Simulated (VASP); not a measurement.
# BeTe (R3m) in VASP: further runs

Aim: see how the results for BeTe move with the level of theory and the settings. Levels: HSE06, r2SCAN. Tasks: single point.

Program: VASP 6.6.1. These are calculated values, not measurements. Logs are shortened: lines on timing, memory, paths and dates and some standing lists are left out, and cuts for length are marked.

## 1. The cell of the first run

It takes space group R3m (No. 160, trigonal). Conventional cell: a = 3.880 Å, b = 3.880 Å, c = 9.914 Å, α = 90.00°, β = 90.00°, γ = 120.00°. Within 3.2 Å of Be (site symmetry 3m) lie 4 Te at 2.40 to 2.44 Å. Te (site symmetry 3m) has 4 Be at 2.40 to 2.44 Å within 3.2 Å.

## 2. Single point, HSE06 (epitaxial 111 strain -3.0%)

The input, POSCAR:

```
BeTe
1.0
    0.0786808171      2.8224457338      2.8224457338
    2.8224457338      0.0786808171      2.8224457338
    2.8224457338      2.8224457338      0.0786808171
Be Te
1 1
Direct
    0.0016841411      0.0016841411      0.0016841411
    0.2483158589      0.2483158589      0.2483158589
```

The input, INCAR.step1:

```
PREC     = Accurate       # precision mode
ENCUT    = 520            # plane-wave cutoff, eV
EDIFF    = 1E-5           # SCF threshold, eV
ISMEAR   = 0              # smearing method
SIGMA    = 0.01           # smearing width, eV
LREAL    = False          # projectors in reciprocal space
LASPH    = True           # aspherical terms in the spheres
NELM     = 80             # most SCF steps
ALGO     = Normal         # electronic algorithm
ISIF     = 2              # what is computed and relaxed
LWAVE    = True           # write WAVECAR
NBANDS   = 11             # bands
GGA      = PE             # functional
```

The input, INCAR.step2:

```
PREC     = Accurate       # precision mode
ENCUT    = 520            # plane-wave cutoff, eV
EDIFF    = 1E-6           # SCF threshold, eV
ISMEAR   = 0              # smearing method
SIGMA    = 0.01           # smearing width, eV
LREAL    = False          # projectors in reciprocal space
LASPH    = True           # aspherical terms in the spheres
NELM     = 80             # most SCF steps
ALGO     = Normal         # electronic algorithm
ISIF     = 2              # what is computed and relaxed
LWAVE    = False          # write WAVECAR
LCHARG   = True           # write CHGCAR
GGA      = PE             # functional
LHFCALC  = True           # exact exchange
HFSCREEN = 0.2079         # screening, 1/A
PRECFOCK = Normal       
LELF     = True           # ELF
LVHAR    = True         
NBANDS   = 11             # bands
ISTART   = 1
```

The input, KPOINTS:

```
regular mesh
0
Gamma
  6 6 6
```

Potentials or basis: VASP PAW PBE potentials, release 64 (Be, Te).

Command:

```bash
$ cat potpaw_PBE.64/Be/POTCAR potpaw_PBE.64/Te/POTCAR > POTCAR
$ cp INCAR.step1 INCAR
$ mpirun -np 1 vasp_std > vasp.out
$ cp INCAR.step2 INCAR
$ mpirun -np 1 vasp_std > vasp.out
```

OUTCAR:

```text
PREC = Accurate
   ENCUT = 520
   EDIFF = 1E-6
   ISMEAR = 0
   LREAL = False
   LASPH = True
   NELM = 80
   ISIF = 2
   GGA = PE
   LHFCALC = True
   HFSCREEN = 0.2079
   PRECFOCK = Normal
   ISTART = 1

 ion  position               nearest neighbor table
   1  0.002  0.002  0.002-   2 2.40   2 2.40   2 2.40   2 2.44
   2  0.248  0.248  0.248-   1 2.40   1 2.40   1 2.40   1 2.44

  LATTYP: Found a trigonal (rhomboedric) cell.
 ALAT       =     3.9923164343
 COS(alpha) =     0.5276717905

  Lattice vectors:

 A1 = (   0.0786808171,   2.8224457338,   2.8224457338)
 A2 = (   2.8224457338,   0.0786808171,   2.8224457338)
 A3 = (   2.8224457338,   2.8224457338,   0.0786808171)

Analysis of symmetry for initial positions (statically):
=====================================================================
 Subroutine PRICEL returns:
 Original cell was already a primitive cell.

 Routine SETGRP: Setting up the symmetry group for a
 trigonal (rhombohedral) supercell.

 Subroutine GETGRP returns: Found  6 space group operations
 (whereof  6 operations were pure point group operations)
 out of a pool of 12 trial point group operations.

The static configuration has the point symmetry C_3v.

Analysis of symmetry for dynamics (positions and initial velocities):
=====================================================================
 Subroutine PRICEL returns:
 Original cell was already a primitive cell.

 Routine SETGRP: Setting up the symmetry group for a
 trigonal (rhombohedral) supercell.

 Subroutine GETGRP returns: Found  6 space group operations
 (whereof  6 operations were pure point group operations)
 out of a pool of 12 trial point group operations.

The dynamic configuration has the point symmetry C_3v.

 Subroutine INISYM returns: Found  6 space group operations
 (whereof  6 operations are pure point group operations),
 and found     1 'primitive' translations

----------------------------------------------------------------------------------------

                                     Primitive cell

  volume of cell :      43.0885

  direct lattice vectors                    reciprocal lattice vectors
     0.078680817  2.822445734  2.822445734    -0.184736454  0.179726257  0.179726257
     2.822445734  0.078680817  2.822445734     0.179726257 -0.184736454  0.179726257
     2.822445734  2.822445734  0.078680817     0.179726257  0.179726257 -0.184736454

  length of vectors
     3.992316434  3.992316434  3.992316434     0.314214278  0.314214278  0.314214278

[... 99 lines left out ...]
     AMIX     =   0.40;   BMIX     =  1.00
     AMIX_MAG =   1.60;   BMIX_MAG =  1.00
  volume/ion in A,a.u.               =      21.54       145.39
  Fermi-wavevector in a.u.,A,eV,Ry     =   0.933938  1.764886 11.867537  0.872239
  Thomas-Fermi vector in A             =   2.060691
   LORBIT       =      0    0 simple, 1 ext, 2 COOP (PROOUT), +10 PAW based schemes
   GGA     = PE    functional components
   LHFCALC =     T    Hartree Fock is set to
   PRECFOCK=normal    Normal, Fast or Accurate (Low or Medium for compatibility)
   ENCUT4O =  -1.0   cutoff for four orbital integrals eV
   NKREDX  =     1    reduce k-point grid by
   NKREDY  =     1    reduce k-point grid by
   NKREDZ  =     1    reduce k-point grid by
   AEXX    =    0.2500 exact exchange contribution
   HFSCREEN=    0.2079 screening length (either q_TF or 0.3 A-1)
   HFSCREENC=   0.2079 screening length for correlation (either q_TF or 0.3 A-1)
   ENCUTFOCK=  -1.0 apply spherical cutoff to Coloumb kernel
   IVDW    =     0    specifies the selected vdW correction
   LEPSILON=     F    determine dielectric tensor
   LRPA    =     F    only Hartree local field effects (RPA)
 non-spin polarized calculation
 Gauss-broadening in eV      SIGMA  =   0.01
  energy-cutoff  :      520.00
  volume of cell :       43.09
 maximum number of plane-waves:      1183
 NGX is ok and might be reduce to    30
  NGX = 24; NGY = 24; NGZ = 24

 number of electron       8.0000000 magnetization

 Free energy of the ion-electron system (eV)
  ---------------------------------------------------
  ext. energy  EPLUGINS =         0.00000000
  ---------------------------------------------------
  free energy    TOTEN  =        -8.72489844 eV

  energy without entropy =       -8.72489844  energy(sigma->0) =       -8.72489844

 E-fermi :   5.2096     XC(G=0):  -7.6798

 val. band max:        5.1668200308   @ k =   0.0000   0.0000   0.0000
 cond. band min:       7.5239251070   @ k =   0.5000   0.5000   0.0000
 fundamental gap:      2.3571050762
 Fermi energy:         5.2095986341

 k-point     1 :       0.0000    0.0000    0.0000
  band No.  band energies     occupation
      1      -8.6831      2.00000
      2       4.7622      2.00000
      3       5.1668      2.00000
      4       5.1668      2.00000
      5       8.9987      0.00000
      6       9.6224      0.00000
      7       9.6224      0.00000
      8      10.0774      0.00000
      9      14.4931      0.00000
     10      16.4107      0.00000
     11      16.4107      0.00000
[... 309 lines left out ...]
 k-point    24 :      -0.3333    0.5000    0.1667
  band No.  band energies     occupation
      1      -6.4290      2.00000
      2      -0.4530      2.00000
      3       1.1516      2.00000
      4       1.5423      2.00000
      5       9.3934      0.00000
      6      10.2334      0.00000
      7      13.3440      0.00000
      8      14.1357      0.00000
      9      17.3661      0.00000
     10      18.3123      0.00000
     11      19.3864      0.00000

 [... further k-points ...]

------------------------ aborting loop because EDIFF is reached ----------------------------------------

  FORCE on cell =-STRESS in cart. coord.  units (eV):
  Direction    XX          YY          ZZ          XY          YZ          ZX
  --------------------------------------------------------------------------------------
  -------------------------------------------------------------------------------------
  Total        0.5984683      0.5984683      0.5984683     -0.4348883     -0.4348883     -0.4348883
  in kB       22.2531132     22.2531132     22.2531132    -16.1706459    -16.1706459    -16.1706459
  external PRESSURE =      22.2531132 kB  Pullay stress =       0.0000000 kB

 VOLUME and BASIS-vectors are now :
 -----------------------------------------------------------------------------
  energy-cutoff  :      520.00
  volume of cell :       43.09
      direct lattice vectors                 reciprocal lattice vectors
     0.078680817  2.822445734  2.822445734    -0.184736454  0.179726257  0.179726257
     2.822445734  0.078680817  2.822445734     0.179726257 -0.184736454  0.179726257
     2.822445734  2.822445734  0.078680817     0.179726257  0.179726257 -0.184736454

 POSITION                                       TOTAL-FORCE (eV/Angst)
 -----------------------------------------------------------------------------------
      0.00964      0.00964      0.00964        -0.002054     -0.002054     -0.002054
      1.42125      1.42125      1.42125         0.002054      0.002054      0.002054
 -----------------------------------------------------------------------------------
    total drift:                               -0.000015     -0.000016     -0.000017

  FREE ENERGIE OF THE ION-ELECTRON SYSTEM (eV)
  ---------------------------------------------------
  free  energy   TOTEN  =        -8.7248984447 eV

  energy  without entropy=       -8.7248984447  energy(sigma->0) =       -8.72489844
```

OSZICAR.step1:

```text
N       E                     dE             d eps       ncg     rms          rms(c)
DAV:   1     0.199063670122E+02    0.19906E+02   -0.33541E+03   704   0.588E+02
DAV:   2    -0.663593121949E+01   -0.26542E+02   -0.25465E+02   928   0.946E+01
DAV:   3    -0.772754273222E+01   -0.10916E+01   -0.10900E+01   895   0.200E+01
DAV:   4    -0.773957523280E+01   -0.12033E-01   -0.12032E-01   890   0.239E+00
DAV:   5    -0.773976200352E+01   -0.18677E-03   -0.18677E-03   870   0.272E-01    0.436E+00
DAV:   6    -0.761172275951E+01    0.12804E+00   -0.15473E-01   847   0.162E+00    0.259E+00
DAV:   7    -0.757451477618E+01    0.37208E-01   -0.11999E-01   853   0.153E+00    0.545E-01
DAV:   8    -0.757513007438E+01   -0.61530E-03   -0.72812E-03   794   0.499E-01    0.104E-01
DAV:   9    -0.757536454833E+01   -0.23447E-03   -0.33589E-04   875   0.110E-01    0.482E-02
DAV:  10    -0.757544553783E+01   -0.80990E-04   -0.10377E-04   774   0.539E-02    0.181E-02
DAV:  11    -0.757544661473E+01   -0.10769E-05   -0.22127E-06   641   0.933E-03
   1 F= -.75754466E+01 E0= -.75754466E+01  d E =-.949152E-38
```

Wall time 13 min (1 thread of Intel Xeon Platinum 8488C (Sapphire Rapids), shared host); peak memory 0.29 GiB.

Results:

- Free energy: -8.7249 eV
- Pressure: 2.2 GPa
- Largest force: 0.004 eV/Å
- Band gap on the k mesh: 2.36 eV (least direct gap 3.83 eV)

Forces in eV/Å, atoms in the order of the input:
```
Be  -0.002 -0.002 -0.002
Te   0.002  0.002  0.002
```

Caveat: the cell differs from its parent crystal (epitaxial 111 strain -3.0%); the PAW data sets were made with another functional, which shifts forces and pressure a little; spin-orbit coupling is left out, which moves the levels of the heavy elements. A k mesh can miss the band edges.

## 3. Single point, r2SCAN, non-collinear spin, zero start, spin-orbit coupling (epitaxial 111 strain -3.0%)

POSCAR is that of step 2.

The input, INCAR.step1:

```
SYSTEM = BeTe
PREC     = Accurate       ! precision mode
ENCUT    = 520            ! plane-wave cutoff, eV
ISMEAR   = 0              ! smearing method
SIGMA    = 0.01           ! smearing width, eV
LREAL    = .False.        ! projectors in reciprocal space
LASPH    = .True.         ! aspherical terms in the spheres
NELM     = 150            ! most SCF steps
MAGMOM   = 0 0 0 0 0 0    ! initial moments
LSORBIT  = .True.         ! spin-orbit coupling
GGA_COMPAT= .False.      
NBANDS   = 20             ! bands
GGA      = PE             ! functional
ALGO     = Normal         ! electronic algorithm
EDIFF    = 1E-4           ! SCF threshold, eV
LWAVE    = .True.         ! write WAVECAR
LCHARG   = .False.        ! write CHGCAR
```

The input, INCAR.step2:

```
SYSTEM = BeTe
PREC     = Accurate       ! precision mode
ENCUT    = 520            ! plane-wave cutoff, eV
EDIFF    = 1E-6           ! SCF threshold, eV
ISMEAR   = 0              ! smearing method
SIGMA    = 0.01           ! smearing width, eV
LREAL    = .False.        ! projectors in reciprocal space
LASPH    = .True.         ! aspherical terms in the spheres
NELM     = 150            ! most SCF steps
ALGO     = Normal         ! electronic algorithm
ISIF     = 2              ! what is computed and relaxed
LWAVE    = .False.        ! write WAVECAR
LCHARG   = .True.         ! write CHGCAR
MAGMOM   = 0 0 0 0 0 0    ! initial moments
LORBIT   = 11             ! projections on sites
LSORBIT  = .True.         ! spin-orbit coupling
GGA_COMPAT= .False.      
LORBMOM  = .True.       
METAGGA  = R2SCAN         ! meta-GGA
LMIXTAU  = .True.       
LVHAR    = .True.       
NBANDS   = 20             ! bands
ISTART   = 1
```

The input, KPOINTS:

```
regular mesh
0
Gamma
  8 8 8
  0 0 0
```

Potentials or basis: VASP PAW PBE potentials, release 64 (Be, Te).

Command:

```bash
$ cat potpaw_PBE.64/Be/POTCAR potpaw_PBE.64/Te/POTCAR > POTCAR
$ cp INCAR.step1 INCAR
$ mpirun -np 1 vasp_ncl > vasp.out
$ cp INCAR.step2 INCAR
$ mpirun -np 1 vasp_ncl > vasp.out
```

Wall time 14 min (1 thread of Intel Xeon Platinum 8488C (Sapphire Rapids), shared host); peak memory 0.42 GiB.

The run converged. Its results:

- Free energy: -30.7224 eV
- Pressure: 3.5 GPa
- Largest force: 0.005 eV/Å
- Net moment: 0.00 μB per cell
- Valence electrons inside the program's atomic spheres: Be 0.96; Te 3.59

Forces in eV/Å, atoms in the order of the input:
```
Be   0.003  0.003  0.003
Te  -0.003 -0.003 -0.003
```

Stress tensor (GPa, compression positive):
```
 3.53 -1.63 -1.63
-1.63  3.53 -1.63
-1.63 -1.63  3.53
```

Moments on the atoms (μB; x, y, z):
```
Be  0.00 0.00 0.00
Te  0.00 0.00 0.00
```

Caveat: the cell differs from its parent crystal (epitaxial 111 strain -3.0%); the cell stands under pressure; the PAW data sets were made with another functional, which shifts forces and pressure a little.
